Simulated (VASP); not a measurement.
Write the native input for VASP 6.6.1 that does the following.

```yaml
Task: relaxation of cell and atoms
Functional: PBE
Potentials_or_basis: VASP PAW PBE potentials, release 64 (Cr_pv, Cd)
Cutoff: 600 eV
k_mesh: 12 × 12 × 12
Occupations: gaussian, width 0.1 eV
Spin: no spin polarisation
Dipole_correction: no
Further_INCAR_settings: ALGO = Fast; EDIFF = 1e-07; IBRION = 2; EDIFFG = -0.01; NSW = 100; ISIF = 3
```

The structure of Cr3Cd lies in POSCAR:

```
Cr3Cd
1.0
    3.7849599059      0.0000000000      0.0000000000
    0.0000000000      3.7849599059      0.0000000000
    0.0000000000      0.0000000000      3.7849599059
Cr Cd
3 1
Direct
    0.0000000000      0.5000000000      0.5000000000
    0.5000000000      0.0000000000      0.5000000000
    0.5000000000      0.5000000000      0.0000000000
    0.0000000000      0.0000000000      0.0000000000
```

The input as run:

INCAR

```
SYSTEM = Cr3Cd
PREC = Accurate
ENCUT = 600
EDIFF = 1E-7
ISMEAR = 0
SIGMA = 0.1
LREAL = .FALSE.
LASPH = .TRUE.
NELM = 80
ALGO = Fast
ISIF = 3
LWAVE = .FALSE.
LCHARG = .FALSE.
GGA = PE
IBRION = 2
NSW = 100
EDIFFG = -0.01
```

KPOINTS

```
Automatic mesh
0
G
  12 12 12
  0 0 0
```

Potentials or basis: VASP PAW PBE potentials, release 64 (Cr_pv, Cd).

The run is started by

```bash
$ cat potpaw_PBE.64/Cr_pv/POTCAR potpaw_PBE.64/Cd/POTCAR > POTCAR
$ mpirun -np 1 vasp_std > vasp.out
```

It gave:

- Relaxed volume: 13.57 Å³/atom
- Relaxed cell: a = 3.787 Å, b = 3.787 Å, c = 3.787 Å, α = 90.00°, β = 90.00°, γ = 90.00°
- Space group after relaxing (to 0.1 Å): Pm-3m (No. 221)
- Energy gained by relaxing: 0.0 meV/atom
- Ionic steps: 3
- Pressure after relaxing: 0.0 GPa
- Band gap on the k mesh: zero (bands 24 and 25 overlap by 1.17 eV)

Caveat: the run has no spin polarisation.

Run time: 4.9 min on 1 thread of Oxide Virtual Turin-like Processor (shared host), peak memory 0.24 GiB.
